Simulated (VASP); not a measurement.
# HC12 (a cell with a defect) in VASP: notebook, part 4 of 4

VASP 6.6.1.

### 5 Single point, LDA

Input file INCAR:

```
SYSTEM = HC12
PREC = Accurate ; ENCUT = 520
EDIFF = 1E-7 ; ISMEAR = 0
SIGMA = 0.05 ; LREAL = .FALSE.
LASPH = .TRUE. ; NELM = 80
ALGO = Normal ; ISIF = 2
LWAVE = .FALSE. ; LCHARG = .FALSE.
NELECT = 48.0 ; NBANDS = 36
```

Input file KPOINTS:

```
Automatic mesh
0
G
  6 6 6
  0 0 0
```

Input file POSCAR:

```
HC12
1.0
    1.7657489870     -3.5314979740     -1.7657489870
    3.5314979740     -1.7657489870      1.7657489870
   -1.7657489870     -3.5314979740      1.7657489870
C H
12 1
Direct
    0.2500000000      1.0000000000      0.2500000000
    0.0833333333      0.3333333333      0.7500000000
    0.9166666667      0.6666666667      0.2500000000
    0.7500000000      1.0000000000      0.7500000000
    0.5833333333      0.3333333333      0.2500000000
    0.4166666667      0.6666666667      0.7500000000
    0.9583333333      0.3333333333      0.1250000000
    0.7916666667      0.6666666667      0.6250000000
    0.6250000000      1.0000000000      0.1250000000
    0.4583333333      0.3333333333      0.6250000000
    0.2916666667      0.6666666667      0.1250000000
    0.1250000000      1.0000000000      0.6250000000
    1.1666666667      0.5000000000      0.1666666667
```

Potentials or basis: VASP PAW LDA potentials, release 64 (C, H).

The run is started by

```console
cat potpaw_LDA.64/C/POTCAR potpaw_LDA.64/H/POTCAR > POTCAR
mpirun -np 1 vasp_std > vasp.out
```

OUTCAR:

```text
SYSTEM = HC12
   PREC = Accurate
   ENCUT = 520
   EDIFF = 1E-7
   ISMEAR = 0
   LREAL = .FALSE.
   LASPH = .TRUE.
   NELM = 80
   ISIF = 2
   NELECT = 48.0

 ion  position               nearest neighbor table
   1  0.250  0.000  0.250-  11 1.53   9 1.53   7 1.53  12 1.53
   2  0.083  0.333  0.750-  12 1.53   8 1.53  10 1.53   7 1.53
   3  0.917  0.667  0.250-  13 0.93   9 1.53  11 1.53   8 1.53   7 1.53
   4  0.750  0.000  0.750-   8 1.53   9 1.53  10 1.53  12 1.53
   5  0.583  0.333  0.250-   9 1.53   7 1.53  10 1.53  11 1.53
   6  0.417  0.667  0.750-   8 1.53  11 1.53  12 1.53  10 1.53
   7  0.958  0.333  0.125-  13 1.47   2 1.53   5 1.53   1 1.53   3 1.53
   8  0.792  0.667  0.625-   4 1.53   3 1.53   2 1.53   6 1.53
   9  0.625  0.000  0.125-   5 1.53   3 1.53   4 1.53   1 1.53
  10  0.458  0.333  0.625-   2 1.53   4 1.53   5 1.53   6 1.53
  11  0.292  0.667  0.125-  13 1.06   1 1.53   5 1.53   6 1.53   3 1.53
  12  0.125  0.000  0.625-   2 1.53   1 1.53   4 1.53   6 1.53
  13  0.167  0.500  0.167-   3 0.93  11 1.06   7 1.47

  LATTYP: Found a base centered monoclinic cell.
 ALAT       =     4.3251840320
 B/A-ratio  =     1.7320508076
 C/A-ratio  =     1.0000000000
 COS(beta)  =    -0.3333333333

  Lattice vectors:

 A1 = (   1.7657489870,   1.7657489870,   3.5314979740)
 A2 = (  -3.5314979740,   1.7657489870,  -1.7657489870)
 A3 = (  -1.7657489870,  -3.5314979740,   1.7657489870)

Analysis of symmetry for initial positions (statically):
=====================================================================
 Subroutine PRICEL returns:
 Original cell was already a primitive cell.

 Routine SETGRP: Setting up the symmetry group for a
 base centered monoclinic supercell.

 Subroutine GETGRP returns: Found  1 space group operations
 (whereof  1 operations were pure point group operations)
 out of a pool of  4 trial point group operations.

The static configuration has the point symmetry C_1 .

[... 158 lines left out ...]
   LORBIT       =      0    0 simple, 1 ext, 2 COOP (PROOUT), +10 PAW based schemes
   GGA     = CA    functional components
   LHFCALC =     F    Hartree Fock is set to
   AEXX    =    0.0000 exact exchange contribution
   IVDW    =     0    specifies the selected vdW correction
   LEPSILON=     F    determine dielectric tensor
   LRPA    =     F    only Hartree local field effects (RPA)
 non-spin polarized calculation
 Gauss-broadening in eV      SIGMA  =   0.05
  energy-cutoff  :      520.00
  volume of cell :       66.06
 maximum number of plane-waves:      1807
   NGX = 17   NGY = 17   NGZ = 17

 number of electron      47.9999998 magnetization

 Free energy of the ion-electron system (eV)
  ---------------------------------------------------
  ext. energy  EPLUGINS =         0.00000000
  ---------------------------------------------------
  free energy    TOTEN  =      -130.25230191 eV

  energy without entropy =     -130.25230191  energy(sigma->0) =     -130.25230191

 E-fermi :  10.5455     XC(G=0): -13.6388

 val. band max:       10.3415694411   @ k =   0.0000   0.0000   0.0000
 cond. band min:      13.6063565822   @ k =  -0.3333   0.3333   0.3333
 fundamental gap:      3.2647871411
 Fermi energy:        10.5454961319

 k-point     1 :       0.0000    0.0000    0.0000
  band No.  band energies     occupation
      1     -12.5865      2.00000
      2      -7.6886      2.00000
      3      -4.6956      2.00000
      4      -4.0335      2.00000
      5      -3.7303      2.00000
      6      -3.4785      2.00000
[... 925 lines left out ...]
     35      19.6889      0.00000
     36      20.5529      0.00000

 [... further k-points ...]
[... 5 lines left out ...]
  --------------------------------------------------------------------------------------
  -------------------------------------------------------------------------------------
  Total       -5.6213692     -6.0104277     -0.9915313     -3.9070959      3.8391284     -0.4133891
  in kB     -136.3278384   -145.7631741    -24.0463330    -94.7537718     93.1054445    -10.0253954
  external PRESSURE =    -102.0457818 kB  Pullay stress =       0.0000000 kB

 VOLUME and BASIS-vectors are now :
 -----------------------------------------------------------------------------
  energy-cutoff  :      520.00
  volume of cell :       66.06
      direct lattice vectors                 reciprocal lattice vectors
     1.765748987 -3.531497974 -1.765748987     0.047194326 -0.141582978 -0.235971630
     3.531497974 -1.765748987  1.765748987     0.188777304  0.000000000  0.188777304
    -1.765748987 -3.531497974  1.765748987    -0.141582978 -0.141582978  0.141582978

 POSITION                                       TOTAL-FORCE (eV/Angst)
 -----------------------------------------------------------------------------------
      0.00000     -1.76575      0.00000        -0.936896     -0.378770      0.587591
     -0.00000     -3.53150      1.76575         0.247669      0.167098     -0.178641
      3.53150     -5.29725     -0.00000        -1.474726      4.398132     13.293365
      0.00000     -5.29725      0.00000         0.285756      0.198458     -0.261692
      1.76575     -3.53150      0.00000        -0.458660     -1.309133     -0.216223
      1.76575     -5.29725      1.76575         0.459558      0.653733     -0.349387
      2.64862     -4.41437     -0.88287        -1.233959      2.157002     -0.758689
      2.64862     -6.18012      0.88287        -0.352430     -0.688434      0.238197
      0.88287     -2.64862     -0.88287         0.572819      0.455601     -1.070457
      0.88287     -4.41437      0.88287        -0.142478     -0.116109      0.127406
      2.64862     -2.64862      0.88287         6.636587     -4.405284     -1.813269
     -0.88287     -2.64862      0.88287        -0.266460     -0.168551      0.292232
      1.76575     -2.06004      0.88287        -3.336779     -0.963744     -9.890433
 -----------------------------------------------------------------------------------
    total drift:                                0.000081     -0.000069     -0.000006

  FREE ENERGIE OF THE ION-ELECTRON SYSTEM (eV)
  ---------------------------------------------------
  free  energy   TOTEN  =      -130.2523019064 eV

  energy  without entropy=     -130.2523019064  energy(sigma->0) =     -130.25230191
```

OSZICAR:

```text
N       E                     dE             d eps       ncg     rms          rms(c)
DAV:   1     0.103806236804E+03    0.10381E+03   -0.25592E+04  8064   0.131E+03
DAV:   2    -0.126134658542E+03   -0.22994E+03   -0.21731E+03 10492   0.259E+02
DAV:   3    -0.134907990560E+03   -0.87733E+01   -0.87141E+01 10688   0.465E+01
DAV:   4    -0.135001737618E+03   -0.93747E-01   -0.93548E-01 10496   0.539E+00
DAV:   5    -0.135003586917E+03   -0.18493E-02   -0.18480E-02 10276   0.699E-01    0.149E+01
DAV:   6    -0.131586725096E+03    0.34169E+01   -0.23111E+00  9464   0.742E+00    0.864E+00
DAV:   7    -0.130255414627E+03    0.13313E+01   -0.31321E+00  9688   0.849E+00    0.186E+00
DAV:   8    -0.130252458122E+03    0.29565E-02   -0.10434E-01 10000   0.175E+00    0.487E-01
DAV:   9    -0.130252415701E+03    0.42421E-04   -0.54979E-03 10292   0.420E-01    0.854E-02
DAV:  10    -0.130252297843E+03    0.11786E-03   -0.53638E-04  9980   0.130E-01    0.302E-02
DAV:  11    -0.130252303263E+03   -0.54202E-05   -0.72876E-05 10376   0.498E-02    0.167E-02
DAV:  12    -0.130252302016E+03    0.12468E-05   -0.12438E-05 10104   0.188E-02    0.627E-03
DAV:  13    -0.130252301956E+03    0.60105E-07   -0.14393E-06 10180   0.787E-03    0.192E-03
DAV:  14    -0.130252301906E+03    0.49967E-07   -0.29629E-07  8636   0.295E-03
   1 F= -.13025230E+03 E0= -.13025230E+03  d E =-.779291E-11
```

stdout:

```text
POSCAR found type information on POSCAR C H
 POSCAR found :  2 types and      13 ions
 scaLAPACK will be used
 LDA part: xc-table for (Slater(with rela. corr.)+CA(PZ))
 , standard interpolation
 POSCAR, INCAR and KPOINTS ok, starting setup
 FFT: planning ... GRIDC
 FFT: planning ... GRID_SOFT
 FFT: planning ... GRID
 WAVECAR not read
 entering main loop
 the old and the new charge density differ
 old charge density:    49.00000 new   48.00000
    0.149E+01
```

Run time: 2.2 min. Hardware: 1 thread of Intel Xeon Platinum 8488C (Sapphire Rapids), shared host; peak memory 0.27 GiB.

Results:

* Free energy: -130.2523 eV
* Largest force: 14.079 eV/Å

Forces on the atoms (eV/Å):
```
C   -0.937 -0.379  0.588
C    0.248  0.167 -0.179
C   -1.475  4.398 13.293
C    0.286  0.198 -0.262
C   -0.459 -1.309 -0.216
C    0.460  0.654 -0.349
C   -1.234  2.157 -0.759
C   -0.352 -0.688  0.238
C    0.573  0.456 -1.070
C   -0.142 -0.116  0.127
C    6.637 -4.405 -1.813
C   -0.266 -0.169  0.292
H   -3.337 -0.964 -9.890
```

Caveat: the cell carries a net charge on a neutralising background, which shifts energy and pressure; the cell is charged against a uniform background, so pressure and absolute levels hang on convention.

### 6 Single point, LDA

Input file INCAR:

```
  PREC = Accurate
  ENCUT = 520
  EDIFF = 1E-7
  ISMEAR = 0
  SIGMA = 0.05
  LREAL = False
  LASPH = True
  NELM = 60
  ALGO = Normal
  ISIF = 2
  LWAVE = False
  LCHARG = False
  GGA = CA
  NBANDS = 36
  NELECT = 48.0
```

Input file KPOINTS:

```
Automatic mesh
0
Gamma
  6 6 6
```

POSCAR, as its differences from that of step 5:

```diff
@@ -20,2 +20,2 @@
     0.1250000000      1.0000000000      0.6250000000
-    1.1666666667      0.5000000000      0.1666666667
+    1.1111111111      0.2777777778      0.3333333333
```

Potentials or basis: VASP PAW LDA potentials, release 64 (C, H).

The run is started by

```console
cat potpaw_LDA.64/C/POTCAR potpaw_LDA.64/H/POTCAR > POTCAR
mpirun -np 1 vasp_std > vasp.out
```

It took 2 min on 1 thread of Intel Xeon Platinum 8488C (Sapphire Rapids), shared host; peak memory 0.27 GiB.

It converged, with:

```
Free energy   : -131.5471 eV
Largest force : 5.264 eV/Å
```

Forces in eV/Å, atoms in the order of the input:
```
C   -2.726 -0.214 -4.498
C    0.125 -0.826 -0.196
C    1.347 -0.393  1.284
C    0.124  0.324 -0.114
C   -0.166 -0.681  0.178
C    0.273  0.078 -0.175
C    1.376  3.856  0.766
C   -0.210 -0.420  0.806
C    0.411 -0.025 -0.865
C   -0.101 -0.228  0.129
C    0.281  0.682 -0.157
C   -1.693 -1.056  0.616
H    0.960 -1.097  2.227
```

Levels at points of the mesh, in eV from the Fermi level:
```
           k point  band 20  band 21  band 22  band 23  band 24  band 25  band 26  band 27  band 28  band 29
(0.00, 0.00, 0.00)    -3.37    -3.15    -0.34    -0.29    -0.21     3.84     5.20     5.31     5.75     6.31
(0.50, 0.00, 0.00)    -4.90    -4.63    -4.36    -2.55    -2.12     4.30     5.60     6.22     6.59     7.41
(0.50, 0.50, 0.00)    -4.91    -4.61    -4.40    -2.63    -2.08     4.83     5.84     6.18     6.23     7.10
(0.00, 0.50, 0.00)    -5.17    -3.16    -3.13    -1.70    -1.53     3.05     4.51     6.93     7.11     7.58
(0.00, 0.00, 0.50)    -5.32    -2.70    -2.38    -1.74    -1.70     4.02     6.58     6.95     7.15     7.21
(0.50, 0.00, 0.50)    -4.06    -3.83    -3.67    -3.12    -3.04     3.05     4.39     5.26     5.77     6.76
(0.50, 0.50, 0.50)    -4.11    -3.88    -3.67    -3.13    -3.04     3.09     4.41     5.44     5.92     6.85
(0.00, 0.50, 0.50)    -4.91    -4.64    -4.38    -4.08    -4.06     3.20     5.67     6.02     6.18     6.28
```

Caveat: the cell carries a net charge on a neutralising background, which shifts energy and pressure; the cell is charged against a uniform background, so pressure and absolute levels hang on convention.
